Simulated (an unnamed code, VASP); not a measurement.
# Ga in VASP and in the unnamed code

The input INCAR:

```
  PREC = Accurate
  ENCUT = 500
  EDIFF = 1E-7
  ISMEAR = 0
  SIGMA = 0.1
  LREAL = F
  LASPH = T
  NELM = 120
  ALGO = Normal
  ISIF = 3
  LWAVE = F
  LCHARG = F
  GGA = PS
  IBRION = 2
  NSW = 80
  EDIFFG = -0.05
  GGA_COMPAT = F
  NELMIN = 4
```

The input KPOINTS:

```
regular mesh
0
Gamma
  10 10 10
```

The input POSCAR:

```
Ga
1.0
   -1.2891371790      1.2891371790      1.2891371790
    1.2891371790     -1.2891371790      1.2891371790
    1.2891371790      1.2891371790     -1.2891371790
Ga
1
Direct
    0.0000000000      0.0000000000      0.0000000000
```

Input for the unnamed code:

```yaml
crystal:
  lattice:
    - [-1.289137179, 1.289137179, 1.289137179]
    - [1.289137179, -1.289137179, 1.289137179]
    - [1.289137179, 1.289137179, -1.289137179]
  atoms:
    - { symbol: Ga, position: [0.0, 0.0, 0.0] }
basis:
  ecutwfc: 420
kpoints:
  mp_grid: { grid: [10, 10, 10] }
hamiltonian:
  xc: pbesol
scf:
  occupations: { method: gaussian, width: 0.1 }
output:
  forces: true
  stress: true
  eigenvalues: true
relax:
  adjacent_minimum: "off"
  f_tol: 0.05
  max_steps: 60
  cell: { stress_tol: 0.5 }
```

Alike in both runs: task relaxation of cell and atoms; functional PBEsol; k mesh 10 × 10 × 10; occupations gaussian, width 0.1 eV; no spin polarisation.

|  | VASP | unnamed code |
| --- | --- | --- |
| version | VASP 6.6.1 | unnamed code |
| potentials or method | VASP PAW PBE potentials, release 64 (Ga_d), cutoff 500 eV | scalar-relativistic, plane waves, PAW |
| valence electrons in the cell | 13 | 13 |

```csv
,VASP,unnamed code,unnamed code less VASP
"gap on the k mesh at the Fermi level, each at its own relaxed structure (eV)",none,none,-
relaxed volume (Å³/atom),17.78,17.86,+0.080
relaxed cell length with the largest relative difference (Å),2.848,2.852,+0.0043
```

VASP's potentials were made for PBE, not for PBEsol. A gap of «none» marks a metal or a gap that the smearing closes.

Noted on VASP's run: the volume moved by over 15 %.

Run times:

- unnamed code: 8.1 s of wall time on 1 thread of an Arm Neoverse V1, started by `dft run input.yaml --threads 1 --pin off --max-ram 2560MiB --backend cpu --events-out ev --progress --plain --runs-dir out`.

Each time is that of a single run on a host shared with other jobs, which can slow it. The unnamed code's time covers its whole relaxation, of 11 steps. The unnamed code was a development build. These times show the scale of the cost.
